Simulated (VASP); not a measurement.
# TiB2 (P6/mmm) in VASP: relaxation of cell and atoms with LDA

Aim: the relaxation of cell and atoms of TiB2 with LDA.

Everything below comes from runs of VASP 6.6.1. Logs are shortened: lines on timing, memory, paths and dates and some standing lists are left out, and cuts for length are marked.

**1. The cell of the first run**

Symmetry: P6/mmm, No. 191, hexagonal system. Conventional cell: a = 2.996 Å, b = 2.996 Å, c = 3.154 Å, α = 90.00°, β = 90.00°, γ = 120.00°. Ti (site symmetry 6/mmm) has 12 B at 2.34 Å and 8 Ti at 3.00 to 3.15 Å within 3.2 Å. B (site symmetry -6m2) has 3 B at 1.73 Å and 6 Ti at 2.34 Å within 2.4 Å.

**2. Relaxation of cell and atoms, LDA**

Input file INCAR:

```
SYSTEM = TiB2
  PREC = Accurate
  ENCUT = 500
  EDIFF = 1E-7
  ISMEAR = 0
  SIGMA = 0.05
  LREAL = .False.
  LASPH = .True.
  NELM = 120
  ALGO = Normal
  ISIF = 3
  LWAVE = .False.
  LCHARG = .False.
  IBRION = 2
  NSW = 80
  EDIFFG = -0.01
  GGA_COMPAT = .False.
  NELMIN = 4
```

Input file KPOINTS:

```
regular mesh
0
Gamma
  9 9 7
  0 0 0
```

Input file POSCAR:

```
TiB2
1.0
    2.9960136454      0.0000000000      0.0000000000
   -1.4980068227      2.5946239270      0.0000000000
    0.0000000000      0.0000000000      3.1539260893
Ti B
1 2
Direct
    0.0000000000      0.0000000000      0.0000000000
    0.3333333333      0.6666666667      0.5000000000
    0.6666666667      0.3333333333      0.5000000000
```

Potentials or basis: VASP PAW LDA potentials, release 64 (Ti_sv, B).

Command:

```console
> cat potpaw_LDA.64/Ti_sv/POTCAR potpaw_LDA.64/B/POTCAR > POTCAR
> mpirun -np 1 vasp_std > vasp.out
```

OUTCAR:

```text
SYSTEM = TiB2
   PREC = Accurate
   ENCUT = 500
   EDIFF = 1E-7
   ISMEAR = 0
   LREAL = .False.
   LASPH = .True.
   NELM = 120
   ISIF = 3
   IBRION = 2
   NSW = 80
   EDIFFG = -0.01
   NELMIN = 4

 ion  position               nearest neighbor table
   1  0.000  0.000  0.000-   2 2.34   3 2.34   2 2.34   3 2.34   2 2.34   2 2.34   3 2.34   3 2.34
                             3 2.34   3 2.34   2 2.34   2 2.34
   2  0.333  0.667  0.500-   3 1.73   3 1.73   3 1.73   1 2.34   1 2.34   1 2.34   1 2.34   1 2.34
                             1 2.34
   3  0.667  0.333  0.500-   2 1.73   2 1.73   2 1.73   1 2.34   1 2.34   1 2.34   1 2.34   1 2.34
                             1 2.34

  LATTYP: Found a hexagonal cell.
 ALAT       =     2.9960136454
 C/A-ratio  =     1.0527075183

  Lattice vectors:

 A1 = (   2.9960136454,   0.0000000000,   0.0000000000)
 A2 = (  -1.4980068227,   2.5946239270,   0.0000000000)
 A3 = (   0.0000000000,   0.0000000000,   3.1539260893)

Analysis of symmetry for initial positions (statically):
=====================================================================
 Subroutine PRICEL returns:
 Original cell was already a primitive cell.

 Routine SETGRP: Setting up the symmetry group for a
 hexagonal supercell.

 Subroutine GETGRP returns: Found 24 space group operations
 (whereof 24 operations were pure point group operations)
 out of a pool of 24 trial point group operations.

The static configuration has the point symmetry D_6h.

Analysis of symmetry for dynamics (positions and initial velocities):
=====================================================================
 Subroutine PRICEL returns:
 Original cell was already a primitive cell.

 Routine SETGRP: Setting up the symmetry group for a
 hexagonal supercell.

 Subroutine GETGRP returns: Found 24 space group operations
 (whereof 24 operations were pure point group operations)
 out of a pool of 24 trial point group operations.

The dynamic configuration has the point symmetry D_6h.

 Subroutine INISYM returns: Found 24 space group operations
 (whereof 24 operations are pure point group operations),
 and found     1 'primitive' translations

----------------------------------------------------------------------------------------

                                     Primitive cell

  volume of cell :      24.5171

  direct lattice vectors                    reciprocal lattice vectors
     2.996013645  0.000000000  0.000000000     0.333776851  0.192706155  0.000000000
    -1.498006823  2.594623927  0.000000000     0.000000000  0.385412310  0.000000000
[... 110 lines left out ...]
  Thomas-Fermi vector in A             =   2.591344
   LORBIT       =      0    0 simple, 1 ext, 2 COOP (PROOUT), +10 PAW based schemes
   GGA     = CA    functional components
   LHFCALC =     F    Hartree Fock is set to
   AEXX    =    0.0000 exact exchange contribution
   IVDW    =     0    specifies the selected vdW correction
   LEPSILON=     F    determine dielectric tensor
   LRPA    =     F    only Hartree local field effects (RPA)
 conjugate gradient relaxation of ions
 non-spin polarized calculation
 Gauss-broadening in eV      SIGMA  =   0.05
  energy-cutoff  :      500.00
  volume of cell :       24.52
 maximum number of plane-waves:       642
 NGX is ok and might be reduce to    24

--------------------------------------- Ionic step        1  -------------------------------------------

 number of electron      18.0000000 magnetization

 Free energy of the ion-electron system (eV)
  ---------------------------------------------------
  ext. energy  EPLUGINS =         0.00000000
  ---------------------------------------------------
  free energy    TOTEN  =       -26.92202461 eV

  energy without entropy =      -26.92202457  energy(sigma->0) =      -26.92202459

------------------------ aborting loop because EDIFF is reached ----------------------------------------

  FORCE on cell =-STRESS in cart. coord.  units (eV):
  Direction    XX          YY          ZZ          XY          YZ          ZX
  --------------------------------------------------------------------------------------
  -------------------------------------------------------------------------------------
  Total        0.0898097      0.0898097      0.0886091      0.0000000      0.0000000      0.0000000
  in kB        5.8689975      5.8689975      5.7905424      0.0000000      0.0000000      0.0000000
  external PRESSURE =       5.8428458 kB  Pullay stress =       0.0000000 kB
[... 61 lines left out ...]
--------------------------------------- Ionic step        3  -------------------------------------------

 number of electron      18.0000000 magnetization

 Free energy of the ion-electron system (eV)
  ---------------------------------------------------
  ext. energy  EPLUGINS =         0.00000000
  ---------------------------------------------------
  free energy    TOTEN  =       -26.92211408 eV

  energy without entropy =      -26.92211404  energy(sigma->0) =      -26.92211406

 E-fermi :  10.4380     XC(G=0): -13.1639

 val. band max:       10.2790883104   @ k =   0.1111  -0.0000   0.4286
 cond. band min:      10.5934008617   @ k =   0.2222   0.2222   0.0000
 fundamental gap:      0.3143125513
 Fermi energy:        10.4380438539

 k-point     1 :       0.0000    0.0000    0.0000
  band No.  band energies     occupation
      1     -45.7072      2.00000
      2     -22.4540      2.00000
      3     -22.1138      2.00000
      4     -22.1138      2.00000
      5      -3.0994      2.00000
      6       7.6464      2.00000
      7       7.6464      2.00000
      8       8.2212      2.00000
      9       8.2851      2.00000
     10      12.4238      0.00000
     11      12.4238      0.00000
     12      14.3365      0.00000
     13      14.3365      0.00000
[... 354 lines left out ...]
  band No.  band energies     occupation
      1     -45.6281      2.00000
      2     -22.4368      2.00000
      3     -22.4368      2.00000
      4     -22.4051      2.00000
      5       2.0965      2.00000
      6       2.0965      2.00000
      7       3.2236      2.00000
      8       8.1646      2.00000
      9       8.1646      2.00000
     10      12.4818      0.00000
     11      12.4818      0.00000
     12      12.5611      0.00000
     13      17.1958      0.00000

 [... further k-points ...]

------------------------ aborting loop because EDIFF is reached ----------------------------------------

  FORCE on cell =-STRESS in cart. coord.  units (eV):
  Direction    XX          YY          ZZ          XY          YZ          ZX
  --------------------------------------------------------------------------------------
  -------------------------------------------------------------------------------------
  Total       -0.0070127     -0.0070127      0.0095533      0.0000000      0.0000000      0.0000000
  in kB       -0.4573448     -0.4573448      0.6230378      0.0000000      0.0000000      0.0000000
  external PRESSURE =      -0.0972172 kB  Pullay stress =       0.0000000 kB
[... 18 lines left out ...]
  FREE ENERGIE OF THE ION-ELECTRON SYSTEM (eV)
  ---------------------------------------------------
  free  energy   TOTEN  =       -26.9221140842 eV

  energy  without entropy=      -26.9221140355  energy(sigma->0) =      -26.92211406

 reached required accuracy - stopping structural energy minimisation
```

OSZICAR:

```text
N       E                     dE             d eps       ncg     rms          rms(c)
DAV:   1     0.120856776940E+03    0.12086E+03   -0.92429E+03  1256   0.154E+03
DAV:   2    -0.226963316139E+02   -0.14355E+03   -0.13951E+03  1268   0.384E+02
DAV:   3    -0.318645004905E+02   -0.91682E+01   -0.90635E+01  1807   0.922E+01
[... 27 lines left out ...]
DAV:   4    -0.269220959787E+02   -0.94098E-05   -0.13748E-04  1556   0.867E-02    0.153E-02
DAV:   5    -0.269221125756E+02   -0.16597E-04   -0.27089E-05  1824   0.361E-02    0.372E-03
DAV:   6    -0.269221138464E+02   -0.12709E-05   -0.53283E-06  1717   0.132E-02    0.295E-03
DAV:   7    -0.269221140664E+02   -0.21998E-06   -0.12511E-06  1508   0.112E-02    0.344E-03
DAV:   8    -0.269221140842E+02   -0.17821E-07   -0.30180E-07  1148   0.739E-03
   3 F= -.26922114E+02 E0= -.26922114E+02  d E =-.894720E-04
```

Wall time 23 s (1 thread of Intel Xeon 8481C, shared host); peak memory 0.14 GiB.

Results:

- Free energy: -26.9221 eV
- Relaxed volume: 8.19 Å³/atom
- Relaxed cell: a = 2.998 Å, b = 2.998 Å, c = 3.156 Å, α = 90.00°, β = 90.00°, γ = 120.00°
- Space group after relaxing (to 0.1 Å): P6/mmm (No. 191)
- Energy gained by relaxing: 0.0 meV/atom
- Ionic steps: 3
- Pressure after relaxing: 0.0 GPa
- Band gap on the k mesh: zero (bands 9 and 10 overlap by 0.57 eV)

Final structure:
```xyz
3
Lattice="2.9980 0.0000 0.0000 -1.4990 2.5964 0.0000 0.0000 0.0000 3.1560" Properties=species:S:1:pos:R:3 pbc="T T T"
Ti    0.0000    0.0000    0.0000
B     0.0000    1.7309    1.5780
B     1.4990    0.8655    1.5780
```

The gap in the log of VASP goes by the Fermi energy; the results here count the filled bands.